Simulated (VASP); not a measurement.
# Ca (Im-3m) in VASP: a series of runs, part 2 of 3

VASP 6.6.1.

### Step 3. Single point, PBE (43.30 Å³/atom)

This run uses another cell than the first one, of 43.30 Å³/atom.

Contents of INCAR:

```
SYSTEM = Ca
PREC = Accurate
ENCUT = 520
EDIFF = 1E-7
ISMEAR = -1
SIGMA = 0.08
LREAL = .False.
LASPH = .True.
NELM = 80
ALGO = Normal
ISIF = 2
LWAVE = .False.
LCHARG = .False.
GGA = PE
NBANDS = 11
```

Contents of KPOINTS:

```
regular mesh
0
Gamma
  13 13 13
  0 0 0
```

Contents of POSCAR:

```
Ca
1.0
   -2.2120965889      2.2120965889      2.2120965889
    2.2120965889     -2.2120965889      2.2120965889
    2.2120965889      2.2120965889     -2.2120965889
Ca
1
Direct
    0.0000000000      0.0000000000      0.0000000000
```

Potentials or basis: VASP PAW PBE potentials, release 64 (Ca_sv).

The run is started by

```console
cat potpaw_PBE.64/Ca_sv/POTCAR > POTCAR
mpirun -np 1 vasp_std > vasp.out
```

OUTCAR:

```text
SYSTEM = Ca
   PREC = Accurate
   ENCUT = 520
   EDIFF = 1E-7
   ISMEAR = -1
   LREAL = .False.
   LASPH = .True.
   NELM = 80
   ISIF = 2
   GGA = PE

 ion  position               nearest neighbor table
   1  0.000  0.000  0.000-

  LATTYP: Found a body centered cubic cell.
 ALAT       =     4.4241931778

  Lattice vectors:

 A1 = (  -2.2120965889,   2.2120965889,   2.2120965889)
 A2 = (   2.2120965889,  -2.2120965889,   2.2120965889)
 A3 = (   2.2120965889,   2.2120965889,  -2.2120965889)

Analysis of symmetry for initial positions (statically):
=====================================================================
 Subroutine PRICEL returns:
 Original cell was already a primitive cell.

 Routine SETGRP: Setting up the symmetry group for a
 body centered cubic supercell.

 Subroutine GETGRP returns: Found 48 space group operations
 (whereof 48 operations were pure point group operations)
 out of a pool of 48 trial point group operations.

The static configuration has the point symmetry O_h .

Analysis of symmetry for dynamics (positions and initial velocities):
=====================================================================
 Subroutine PRICEL returns:
 Original cell was already a primitive cell.

 Routine SETGRP: Setting up the symmetry group for a
 body centered cubic supercell.

 Subroutine GETGRP returns: Found 48 space group operations
 (whereof 48 operations were pure point group operations)
 out of a pool of 48 trial point group operations.

The dynamic configuration has the point symmetry O_h .

 Subroutine INISYM returns: Found 48 space group operations
 (whereof 48 operations are pure point group operations),
 and found     1 'primitive' translations

----------------------------------------------------------------------------------------

                                     Primitive cell

  volume of cell :      43.2984

  direct lattice vectors                    reciprocal lattice vectors
    -2.212096589  2.212096589  2.212096589     0.000000000  0.226029913  0.226029913
     2.212096589 -2.212096589  2.212096589     0.226029913  0.000000000  0.226029913
     2.212096589  2.212096589 -2.212096589     0.226029913  0.226029913  0.000000000

  length of vectors
     3.831463683  3.831463683  3.831463683     0.319654569  0.319654569  0.319654569

  position of ions in fractional coordinates (direct lattice)
     0.000000000  0.000000000  0.000000000

  ion indices of the primitive-cell ions
   primitive index   ion index
                 1           1

----------------------------------------------------------------------------------------

 KPOINTS: regular mesh

Automatic generation of k-mesh.
 Grid dimensions read from file:
 generate k-points for:   13   13   13

 Generating k-lattice:

  Cartesian coordinates                     Fractional coordinates (reciprocal lattice)
     0.000000000  0.017386916  0.017386916     0.076923077  0.000000000  0.000000000
     0.017386916  0.000000000  0.017386916     0.000000000  0.076923077  0.000000000
     0.017386916  0.017386916  0.000000000     0.000000000  0.000000000  0.076923077

  Length of vectors
     0.024588813  0.024588813  0.024588813

  Shift w.r.t. Gamma in fractional coordinates (k-lattice)
     0.000000000  0.000000000  0.000000000

 Subroutine IBZKPT returns following result:
 ===========================================

 Found     84 irreducible k-points:

 Following reciprocal coordinates:
            Coordinates               Weight
  0.000000  0.000000  0.000000      1.000000
  0.076923  0.000000  0.000000     12.000000
  0.153846  0.000000  0.000000     12.000000
  0.230769  0.000000  0.000000     12.000000
  0.307692  0.000000  0.000000     12.000000
  0.384615  0.000000  0.000000     12.000000
[... 16 lines left out ...]
  0.153846  0.076923  0.076923     24.000000
  0.230769  0.076923  0.076923     24.000000
 [... further k-points ...]
   k-points           NKPTS =     84   k-points in BZ     NKDIM =     84   number of bands    NBANDS=     11
   number of dos      NEDOS =    301   number of ions     NIONS =      1
   total plane-waves  NPLWV =  21952
   dimension x,y,z NGX =    28 NGY =   28 NGZ =   28
   dimension x,y,z NGXF=    56 NGYF=   56 NGZF=   56
   ions per type =               1
   NGX,Y,Z   is equivalent  to a cutoff of  12.15, 12.15, 12.15 a.u.
   NGXF,Y,Z  is equivalent  to a cutoff of  24.30, 24.30, 24.30 a.u.
 SYSTEM =  Ca
   PREC   = accura    normal or accurate (medium, high low for compatibility)
   ISTART =      0    job   : 0-new  1-cont  2-samecut
   ICHARG =      2    charge: 1-file 2-atom 10-const
   ISPIN  =      1    spin polarized calculation?
   LNONCOLLINEAR =      F non collinear calculations
   LSORBIT =      F    spin-orbit coupling
   LASPH  =      T    aspherical Exc in radial PAW
   ENCUT  =  520.0 eV  38.22 Ry    6.18 a.u.   7.12  7.12  7.12*2*pi/ulx,y,z
   NELM   =     80;   NELMIN=  2; NELMDL= -5     # of ELM steps
   EDIFF  = 0.1E-06   stopping-criterion for ELM
   LREAL  =      F    real-space projection
   EDIFFG = 0.1E-05   stopping-criterion for IOM
   NSW    =      0    number of steps for IOM
   IBRION =     -1    ionic relax: 0-MD 1-quasi-New 2-CG
   NFREE  =      0    steps in history (QN), initial steepest desc. (CG)
   ISIF   =      2    stress and relaxation
   ISYM   =      2    0-nonsym 1-usesym 2-fastsym
   POTIM  = 0.5000    time-step for ionic-motion
   TEBEG  =    0.0;   TEEND  =   0.0 temperature during run
   PSTRESS=    0.0 pullay stress
   NELECT =      10.0000    total number of electrons
   NUPDOWN=      -1.0000    fix difference up-down
   EMIN   =  10.00;   EMAX   =-10.00  energy-range for DOS
   EFERMI =   0.00;   METHOD = LEGACY
   ISMEAR =    -1;   SIGMA  =   0.08  broadening in eV -4-tet -1-fermi 0-gaus
   EFERMI_NEDOS =   21; number of points for ismear=-14 and -15
   IALGO  =     38    algorithm
   IMIX   =      4    mixing-type and parameters
     AMIX     =   0.40;   BMIX     =  1.00
     AMIX_MAG =   1.60;   BMIX_MAG =  1.00
  volume/ion in A,a.u.               =      43.30       292.19
  Fermi-wavevector in a.u.,A,eV,Ry     =   1.004425  1.898088 13.726498  1.008869
  Thomas-Fermi vector in A             =   2.137040
   LORBIT       =      0    0 simple, 1 ext, 2 COOP (PROOUT), +10 PAW based schemes
   GGA     = PE    functional components
   LHFCALC =     F    Hartree Fock is set to
   AEXX    =    0.0000 exact exchange contribution
   IVDW    =     0    specifies the selected vdW correction
   LEPSILON=     F    determine dielectric tensor
   LRPA    =     F    only Hartree local field effects (RPA)
 non-spin polarized calculation
  energy-cutoff  :      520.00
  volume of cell :       43.30
 maximum number of plane-waves:      1185
   NGX = 15   NGY = 15   NGZ = 15

 number of electron      10.0000000 magnetization

 number of electron       9.9999999 magnetization

 Free energy of the ion-electron system (eV)
  ---------------------------------------------------
  ext. energy  EPLUGINS =         0.00000000
  ---------------------------------------------------
  free energy    TOTEN  =        -1.92873429 eV

  energy without entropy =       -1.89702556  energy(sigma->0) =       -1.91287992

 E-fermi :   1.9037     XC(G=0):  -7.6558

 val. band max:        1.8874754382   @ k =  -0.4615   0.4615   0.3846
 cond. band min:       1.9159031269   @ k =  -0.4615  -0.4615   0.2308
 fundamental gap:      0.0284276886
 Fermi energy:         1.9037472516

 k-point     1 :       0.0000    0.0000    0.0000
  band No.  band energies     occupation
      1     -40.2119      2.00000
      2     -21.1306      2.00000
      3     -21.1306      2.00000
      4     -21.1306      2.00000
      5      -2.1153      2.00000
      6       4.1666      0.00000
      7       4.1666      0.00000
      8       4.1666      0.00000
      9       5.1933      0.00000
     10       5.1933      0.00000
     11      11.9791      0.00000
[... 309 lines left out ...]
 k-point    24 :       0.2308    0.0769    0.0769
  band No.  band energies     occupation
      1     -40.2024      2.00000
      2     -21.2209      2.00000
      3     -21.1587      2.00000
      4     -21.1368      2.00000
      5      -0.3773      2.00000
      6       3.0133      0.00000
      7       3.3168      0.00000
      8       5.1377      0.00000
      9       5.3274      0.00000
     10       5.5051      0.00000
     11       8.5516      0.00000

 [... further k-points ...]

------------------------ aborting loop because EDIFF is reached ----------------------------------------

  FORCE on cell =-STRESS in cart. coord.  units (eV):
  Direction    XX          YY          ZZ          XY          YZ          ZX
  --------------------------------------------------------------------------------------
  -------------------------------------------------------------------------------------
  Total       -0.1145193     -0.1145193     -0.1145193     -0.0000000      0.0000000     -0.0000000
  in kB       -4.2375702     -4.2375702     -4.2375702     -0.0000000      0.0000000     -0.0000000
  external PRESSURE =      -4.2375702 kB  Pullay stress =       0.0000000 kB

 VOLUME and BASIS-vectors are now :
 -----------------------------------------------------------------------------
  energy-cutoff  :      520.00
  volume of cell :       43.30
      direct lattice vectors                 reciprocal lattice vectors
    -2.212096589  2.212096589  2.212096589     0.000000000  0.226029913  0.226029913
     2.212096589 -2.212096589  2.212096589     0.226029913  0.000000000  0.226029913
     2.212096589  2.212096589 -2.212096589     0.226029913  0.226029913  0.000000000

 POSITION                                       TOTAL-FORCE (eV/Angst)
 -----------------------------------------------------------------------------------
      0.00000      0.00000      0.00000         0.000000     -0.000000     -0.000000
 -----------------------------------------------------------------------------------
    total drift:                               -0.000000     -0.000000     -0.000000

  FREE ENERGIE OF THE ION-ELECTRON SYSTEM (eV)
  ---------------------------------------------------
  free  energy   TOTEN  =        -1.9287342901 eV

  energy  without entropy=       -1.8970255586  energy(sigma->0) =       -1.91287992
```

stdout:

```text
POSCAR found type information on POSCAR Ca
 POSCAR found :  1 types and       1 ions
 scaLAPACK will be used
 LDA part: xc-table for (Slater+PW92), standard interpolation
 POSCAR, INCAR and KPOINTS ok, starting setup
 FFT: planning ... GRIDC
 FFT: planning ... GRID_SOFT
 FFT: planning ... GRID
 WAVECAR not read
 entering main loop
```

It took 46 s on 1 thread of Intel Xeon 8259CL, shared host; peak memory 0.18 GiB.

What came out:

* Free energy: -1.9287 eV
* Pressure: -0.4 GPa
* Band gap on the k mesh: zero (bands 5 and 6 overlap by 0.24 eV)

[end of part 2 of 3]

The gap in the log of VASP goes by the Fermi energy; the results here count the filled bands.